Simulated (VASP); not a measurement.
Runs of VASP 6.6.1 on HgTe. The structure is that of space group P3_121 (No. 152), or close to it. The cells are those of the table. 

```csv
task,level,potentials or basis,spin,cell,cutoff (eV),gap on the mesh (eV),pressure (GPa),relaxed volume (Å³/atom),largest force (eV/Å)
single point,r2SCAN,"VASP PAW PBE potentials, release 64 (Hg, Te)",off,"a = 4.655, b = 4.655, c = 10.423 Å, angles 90.0, 90.0, 120.0°, 6 atoms",520,0.85,0.0,-,0.01
relaxation of cell and atoms,PBEsol,"VASP PAW PBE potentials, release 64 (Hg, Te)",off,"relaxed from a = 4.655, b = 4.655, c = 10.423 Å, angles 90.0, 90.0, 120.0°, 6 atoms",600,0.29,0.0,(b),0.01
relaxation of cell and atoms,r2SCAN,"VASP PAW PBE potentials, release 64 (Hg, Te)",off,"relaxed from a = 4.655, b = 4.655, c = 10.423 Å, angles 90.0, 90.0, 120.0°, 6 atoms",600,0.85,0.0,32.63,-
single point,PBE,"VASP PAW PBE potentials, release 64 (Hg, Te)",off,"a = 4.726, b = 4.726, c = 10.416 Å, angles 90.0, 90.0, 120.0°, 6 atoms",520,0.58,0.1,-,0.03
single point,r2SCAN,"VASP PAW PBE potentials, release 64 (Hg, Te)","non-collinear, zero start, SOC","a = 4.655, b = 4.655, c = 10.423 Å, angles 90.0, 90.0, 120.0°, 6 atoms",550,-,(c),-,(a)
single point,PBEsol,"VASP PAW PBE potentials, release 64 (Hg, Te)",off,"a = 4.513, b = 4.513, c = 10.157 Å, angles 90.0, 90.0, 120.0°, 6 atoms",520,0.34,0.2,-,0.03
single point,LDA,"VASP PAW LDA potentials, release 64 (Hg, Te)",off,"a = 4.436, b = 4.436, c = 10.068 Å, angles 90.0, 90.0, 120.0°, 6 atoms",520,0.34,0.4,-,0.06
```

Alike in all rows: k mesh 6 × 6 × 4; smearing gaussian 0.02 eV.

Q: Fill in the values left out.

A: (a) 0.02; (b) 29.93; (c) -0.2.

Caveats: spin-orbit coupling is left out, which moves the levels of the heavy elements (some runs); the PAW data sets were made with another functional, which shifts forces and pressure a little (some runs).

A k mesh can miss the band edges, and rows without SOC leave out spin-orbit coupling on Hg, Te.

Wall-clock times with 6 atoms in the input: LDA single point, 2.8 min on one MPI rank; PBE single point, 3.8 min on one MPI rank; PBEsol single point, 4.1 min on one MPI rank; r2SCAN single point with spin-orbit coupling, 8.1 min on one NVIDIA H100 GPU, with one MPI rank; r2SCAN cell relaxation, 14 min on one MPI rank; r2SCAN single point, 18 min on one MPI rank; PBEsol cell relaxation, 66 min on one MPI rank. They ran on one MPI rank of various AMD EPYC and Intel Xeon processors, plus one NVIDIA H100 GPU for one of the runs. This isn't a like-for-like benchmark. The hosts were shared with other jobs, which can slow a run.
